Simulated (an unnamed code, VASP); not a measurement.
## One calculation of SnCl, two programs

```
CELL_PARAMETERS angstrom
3.48280 0.00000 0.00000
-1.74140 3.01620 0.00000
0.00000 0.00000 5.31172
ATOMIC_POSITIONS crystal
Sn 0.00000 0.00000 0.00000
Cl 0.00000 0.00000 0.50000
```

Alike in both runs: task relaxation of cell and atoms; functional PBE; k mesh 18 × 18 × 10; occupations gaussian, width 0.1 eV; no spin polarisation.

|  | VASP | unnamed code |
| --- | --- | --- |
| version | VASP 6.6.1 | unnamed code |
| potentials or method | VASP PAW PBE potentials, release 64 (Sn_d, Cl) | scalar-relativistic, plane waves, PAW |
| plane-wave cutoff (eV) | 600 | 420 |
| valence electrons in the cell | 21 | 21 |

```tsv
	VASP	unnamed code	unnamed code less VASP
gap on the k mesh at the Fermi level, each at its own relaxed structure (eV)	none	none	-
relaxed volume (Å³/atom)	28.00	28.02	+0.019
relaxed length of the cell vector where the two differ most in proportion (Å)	3.489	3.490	+0.0011
```

A gap of «none» marks a metal or a gap that the smearing closes.

How long it took:

|  | VASP | unnamed code |
| --- | --- | --- |
| wall time | not given | 48 s |
| run on | 1 core | 1 thread |
| processor | Intel Xeon 8259CL | Intel Xeon Platinum 8259CL (Skylake/Cascade Lake) |
| launch command | `mpirun -np 1 vasp_std > vasp.out` | `dft run input.yaml --threads 1 --pin off --max-ram 2560MiB --backend cpu --events-out ev --progress --plain --runs-dir out` |

Each run was timed once on a host shared with other jobs, which can slow it. The unnamed code's time covers its whole relaxation, of 4 steps. The unnamed code was a development build. These times show the scale of the cost.
